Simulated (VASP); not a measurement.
# BN (P6_3mc) in VASP: dielectric tensor with r2SCAN

Aim: the dielectric tensor of BN with r2SCAN.

All numbers are computed with VASP 6.6.1; they aren't measurements. Logs are shortened: lines on timing, memory, paths and dates and some standing lists are left out, and cuts for length are marked.

**1. The cell of the first run**

Symmetry: P6_3mc, No. 186, hexagonal system. The conventional cell has a = 2.646 Å, b = 2.646 Å, c = 4.376 Å, α = 90.00°, β = 90.00°, γ = 120.00°. B (site symmetry 3m) has 4 N at 1.62 to 1.64 Å within 2.2 Å. N (site symmetry 3m) has 4 B at 1.62 to 1.64 Å within 2.2 Å.

**2. Dielectric tensor, r2SCAN (strain +4.0%)**

The input, INCAR:

```
SYSTEM = BN
PREC = Accurate
ENCUT = 580
EDIFF = 1E-8
ISMEAR = 0
SIGMA = 0.01
LREAL = .False.
LASPH = .True.
NELM = 120
ALGO = Normal
ISIF = 2
LWAVE = .False.
LCHARG = .False.
METAGGA = R2SCAN
LMIXTAU = .True.
LCALCEPS = .True.
GGA_COMPAT = .False.
KPAR = 8
```

The input, KPOINTS:

```
regular mesh
0
Gamma
  9 9 6
  0 0 0
```

The input, POSCAR:

```
BN
1.0
    2.6457079995      0.0000000000      0.0000000000
   -1.3228539998      2.2912503386      0.0000000000
    0.0000000000      0.0000000000      4.3761279552
B N
2 2
Direct
    0.3333333333      0.6666666667     -0.0003370436
    0.6666666667      0.3333333333      0.4996629564
    0.3333333333      0.6666666667      0.3753370436
    0.6666666667      0.3333333333      0.8753370436
```

Potentials or basis: VASP PAW PBE potentials, release 64 (B, N).

On the command line:

```console
> cat potpaw_PBE.64/B/POTCAR potpaw_PBE.64/N/POTCAR > POTCAR
> mpirun -np 8 vasp_std > vasp.out
```

OUTCAR:

```text
SYSTEM = BN
   PREC = Accurate
   ENCUT = 580
   EDIFF = 1E-8
   ISMEAR = 0
   LREAL = .False.
   LASPH = .True.
   NELM = 120
   ISIF = 2
   METAGGA = R2SCAN

 ion  position               nearest neighbor table
   1  0.333  0.667  1.000-   4 1.62   4 1.62   4 1.62   3 1.64
   2  0.667  0.333  0.500-   3 1.62   3 1.62   3 1.62   4 1.64
   3  0.333  0.667  0.375-   2 1.62   2 1.62   2 1.62   1 1.64
   4  0.667  0.333  0.875-   1 1.62   1 1.62   1 1.62   2 1.64

  LATTYP: Found a hexagonal cell.
 ALAT       =     2.6457079995
 C/A-ratio  =     1.6540479736

  Lattice vectors:

 A1 = (   2.6457079995,   0.0000000000,   0.0000000000)
 A2 = (  -1.3228539998,   2.2912503386,   0.0000000000)
 A3 = (   0.0000000000,   0.0000000000,   4.3761279552)

Analysis of symmetry for initial positions (statically):
=====================================================================
 Subroutine PRICEL returns:
 Original cell was already a primitive cell.

 Routine SETGRP: Setting up the symmetry group for a
 hexagonal supercell.

 Subroutine GETGRP returns: Found 12 space group operations
 (whereof  6 operations were pure point group operations)
 out of a pool of 24 trial point group operations.

The static configuration has the point symmetry C_3v.
 The point group associated with its full space group is C_6v.

Analysis of symmetry for dynamics (positions and initial velocities):
=====================================================================
 Subroutine PRICEL returns:
 Original cell was already a primitive cell.

 Routine SETGRP: Setting up the symmetry group for a
 hexagonal supercell.

 Subroutine GETGRP returns: Found 12 space group operations
 (whereof  6 operations were pure point group operations)
 out of a pool of 24 trial point group operations.

The dynamic configuration has the point symmetry C_3v.
 The point group associated with its full space group is C_6v.

 Subroutine INISYM returns: Found 12 space group operations
 (whereof  6 operations are pure point group operations),
 and found     1 'primitive' translations

----------------------------------------------------------------------------------------

                                     Primitive cell

  volume of cell :      26.5280

  direct lattice vectors                    reciprocal lattice vectors
     2.645707999  0.000000000  0.000000000     0.377970660  0.218221463  0.000000000
    -1.322854000  2.291250339  0.000000000     0.000000000  0.436442925  0.000000000
     0.000000000  0.000000000  4.376127955     0.000000000  0.000000000  0.228512514

  length of vectors
     2.645707999  2.645708000  4.376127955     0.436442925  0.436442925  0.228512514

  position of ions in fractional coordinates (direct lattice)
     0.333333333  0.666666667  0.999662956
     0.666666667  0.333333333  0.499662956
     0.333333333  0.666666667  0.375337044
     0.666666667  0.333333333  0.875337044

  ion indices of the primitive-cell ions
   primitive index   ion index
                 1           1
                 2           2
                 3           3
                 4           4

----------------------------------------------------------------------------------------

 KPOINTS: regular mesh

Automatic generation of k-mesh.
 Grid dimensions read from file:
 generate k-points for:    9    9    6

 Generating k-lattice:

  Cartesian coordinates                     Fractional coordinates (reciprocal lattice)
     0.041996740  0.024246829  0.000000000     0.111111111  0.000000000  0.000000000
     0.000000000  0.048493658  0.000000000     0.000000000  0.111111111  0.000000000
     0.000000000  0.000000000  0.038085419     0.000000000  0.000000000  0.166666667

  Length of vectors
     0.048493658  0.048493658  0.038085419

  Shift w.r.t. Gamma in fractional coordinates (k-lattice)
     0.000000000  0.000000000  0.000000000

[... 52 lines left out ...]
   EDIFFG = 0.1E-06   stopping-criterion for IOM
   NSW    =      0    number of steps for IOM
   IBRION =     -1    ionic relax: 0-MD 1-quasi-New 2-CG
   NFREE  =      0    steps in history (QN), initial steepest desc. (CG)
   ISIF   =      2    stress and relaxation
   ISYM   =      2    0-nonsym 1-usesym 2-fastsym
   POTIM  = 0.5000    time-step for ionic-motion
   TEBEG  =    0.0;   TEEND  =   0.0 temperature during run
   PSTRESS=    0.0 pullay stress
   NELECT =      16.0000    total number of electrons
   NUPDOWN=      -1.0000    fix difference up-down
   EMIN   =  10.00;   EMAX   =-10.00  energy-range for DOS
   EFERMI =   0.00;   METHOD = LEGACY
   ISMEAR =     0;   SIGMA  =   0.01  broadening in eV -4-tet -1-fermi 0-gaus
   EFERMI_NEDOS =   21; number of points for ismear=-14 and -15
   IALGO  =     38    algorithm
   IMIX   =      4    mixing-type and parameters
     AMIX     =   0.40;   BMIX     =  1.00
     AMIX_MAG =   1.60;   BMIX_MAG =  1.00
  volume/ion in A,a.u.               =       6.63        44.75
  Fermi-wavevector in a.u.,A,eV,Ry     =   1.383184  2.613839 26.030644  1.913198
  Thomas-Fermi vector in A             =   2.507806
   LORBIT       =      0    0 simple, 1 ext, 2 COOP (PROOUT), +10 PAW based schemes
   METAGGA = R2SCAN    functional components
   LHFCALC =     F    Hartree Fock is set to
   AEXX    =    0.0000 exact exchange contribution
   IVDW    =     0    specifies the selected vdW correction
   LEPSILON=     F    determine dielectric tensor
   LRPA    =     F    only Hartree local field effects (RPA)
   LRPA       =     F
 non-spin polarized calculation
 Gauss-broadening in eV      SIGMA  =   0.01
  energy-cutoff  :      580.00
  volume of cell :       26.53
 maximum number of plane-waves:       854
 NGX is ok and might be reduce to    24

 Total electronic dipole moment: p[elc]=(    -0.00000     0.00000    -0.05552 ) |e| Angst

 number of electron      15.9999997 magnetization

 Free energy of the ion-electron system (eV)
  ---------------------------------------------------
  ext. energy  EPLUGINS =         0.00000000
  ---------------------------------------------------
  free energy    TOTEN  =       -37.92001592 eV

  energy without entropy =      -37.92001592  energy(sigma->0) =      -37.92001592

 E-fermi :   6.0490     XC(G=0): -13.0330

 val. band max:        5.9974177652   @ k =   0.0000   0.0000   0.0000
 cond. band min:   10000.0000000000   @ k =   0.0000   0.0000   0.0000
 fundamental gap:   9994.0025822348
 Fermi energy:         6.0490298859

 k-point     1 :       0.0000    0.0000    0.0000
  band No.  band energies     occupation
      1     -14.1439      2.00000
      2     -10.4461      2.00000
      3      -4.2048      2.00000
      4       4.0463      2.00000
      5       4.0463      2.00000
      6       5.8332      2.00000
      7       5.9974      2.00000
      8       5.9974      2.00000
      9   10000.0000      0.00000
     10   10000.0000      0.00000
     11   10000.0000      0.00000
     12   10000.0000      0.00000
[... 331 lines left out ...]
 k-point    24 :       0.3333    0.3333    0.1667
  band No.  band energies     occupation
      1      -9.3751      2.00000
      2      -9.3751      2.00000
      3      -2.2600      2.00000
      4      -1.5660      2.00000
      5      -1.5660      2.00000
      6       0.6724      2.00000
      7       1.7034      2.00000
      8       1.7034      2.00000
      9   10000.0000      0.00000
     10   10000.0000      0.00000
     11   10000.0000      0.00000
     12   10000.0000      0.00000

 [... further k-points ...]

------------------------ aborting loop because EDIFF is reached ----------------------------------------

            Ionic dipole moment: p[ion]=(     0.00000     0.00000    12.04025 ) |e| Angst

 Total electronic dipole moment: p[elc]=(    -0.00000    -0.00000    -0.04999 ) |e| Angst

 MACROSCOPIC STATIC DIELECTRIC TENSOR (including local field effects)
 ------------------------------------------------------
           4.572775    -0.000000    -0.000000
          -0.000000     4.572775     0.000000
           0.000000     0.000000     4.768690
 ------------------------------------------------------

 PIEZOELECTRIC TENSOR (including local field effects) (e Angst)
          XX          YY          ZZ          XY          YZ          ZX
  --------------------------------------------------------------------------------
  x    -0.00000     0.00000    -0.00000    -0.00000    -0.00000     1.02915
  y     0.00000     0.00000    -0.00000     0.00000     1.02915    -0.00000
  z     0.91878     0.91878    -1.90218    -0.00000     0.00000     0.00000

 PIEZOELECTRIC TENSOR (including local field effects) (C/m^2)
          XX          YY          ZZ          XY          YZ          ZX
  --------------------------------------------------------------------------------
  x    -0.00000     0.00000    -0.00000    -0.00000    -0.00000     0.62156
  y     0.00000     0.00000    -0.00000     0.00000     0.62156    -0.00000
  z     0.55491     0.55491    -1.14883    -0.00000     0.00000     0.00000

 BORN EFFECTIVE CHARGES (including local field effects) (in |e|, cummulative output)
 ---------------------------------------------------------------------------------
 ion    1
    1     2.00058    -0.00000     0.00000
    2    -0.00000     2.00058    -0.00000
    3     0.00000     0.00000     2.11152
 ion    2
    1     2.00058    -0.00000     0.00000
    2    -0.00000     2.00058    -0.00000
    3     0.00000     0.00000     2.11152
 ion    3
    1    -2.00058     0.00000    -0.00000
    2     0.00000    -2.00058     0.00000
    3     0.00000     0.00000    -2.11152
 ion    4
    1    -2.00058     0.00000     0.00000
    2     0.00000    -2.00058     0.00000
    3    -0.00000     0.00000    -2.11152

  FORCE on cell =-STRESS in cart. coord.  units (eV):
  Direction    XX          YY          ZZ          XY          YZ          ZX
  --------------------------------------------------------------------------------------
  -------------------------------------------------------------------------------------
  Total       -6.0095349     -6.0095349     -5.9920116      0.0000000      0.0000000      0.0000000
  in kB     -362.9501473   -362.9501473   -361.8918144      0.0000000      0.0000000      0.0000000
  external PRESSURE =    -362.5973696 kB  Pullay stress =       0.0000000 kB

 VOLUME and BASIS-vectors are now :
 -----------------------------------------------------------------------------
  energy-cutoff  :      580.00
  volume of cell :       26.53
      direct lattice vectors                 reciprocal lattice vectors
     2.645707999  0.000000000  0.000000000     0.377970660  0.218221463  0.000000000
    -1.322854000  2.291250339  0.000000000     0.000000000  0.436442925  0.000000000
     0.000000000  0.000000000  4.376127955     0.000000000  0.000000000  0.228512514

 POSITION                                       TOTAL-FORCE (eV/Angst)
 -----------------------------------------------------------------------------------
     -0.00000      1.52750      4.37465         0.000000      0.000000      0.002801
      1.32285      0.76375      2.18659        -0.000000      0.000000      0.002801
     -0.00000      1.52750      1.64252        -0.000000      0.000000     -0.002801
      1.32285      0.76375      3.83059         0.000000     -0.000000     -0.002801
 -----------------------------------------------------------------------------------
    total drift:                               -0.000000      0.000000      0.001267

  FREE ENERGIE OF THE ION-ELECTRON SYSTEM (eV)
  ---------------------------------------------------
  free  energy   TOTEN  =       -37.9200159177 eV

  energy  without entropy=      -37.9200159177  energy(sigma->0) =      -37.92001592
```

Run time: 9.6 min. Hardware: 8 MPI ranks of AMD EPYC 7R43 (Zen 3), shared host; peak memory 0.45 GiB.

What came out:

* Band gap on the k mesh: 5.91 eV (least direct gap 8.34 eV)
* Electronic dielectric tensor (diagonal): 4.57, 4.57, 4.77
* Born charges (mean of the diagonal): B +2.04; N -2.04 e

Levels at points of the mesh, in eV from the valence-band top:
```csv
k point,band 4,band 5,band 6,band 7,band 8,band 9,band 10,band 11,band 12
"(0.00, 0.00, 0.00)",-1.95,-1.95,-0.16,0.00,0.00,8.45,8.60,8.60,8.78
"(0.00, 0.00, 0.50)",-5.44,-1.07,-1.07,-1.07,-1.07,9.10,9.10,10.06,10.06
```

Electronic dielectric tensor:
```
4.57 0.00 0.00
0.00 4.57 0.00
0.00 0.00 4.77
```

Born effective charge tensors (e):
atom 1, B
```
2.00 0.00 0.00
0.00 2.00 0.00
0.00 0.00 2.11
```
atom 2, B
```
2.00 0.00 0.00
0.00 2.00 0.00
0.00 0.00 2.11
```
atom 3, N
```
-2.00  0.00  0.00
 0.00 -2.00  0.00
 0.00  0.00 -2.11
```
atom 4, N
```
-2.00  0.00  0.00
 0.00 -2.00  0.00
 0.00  0.00 -2.11
```

Dipole moments of the cell (e·Å, modulo the quantum): ionic 0.000, 0.000, 12.040; electronic 0.000, 0.000, -0.050

Caveat: the cell differs from its parent crystal (strain +4.0%); the structure was generated, so it needn't be the stable form of BN; the PAW data sets were made with another functional, which shifts forces and pressure a little.

The gap in the log of VASP goes by the Fermi energy; the results here count the filled bands.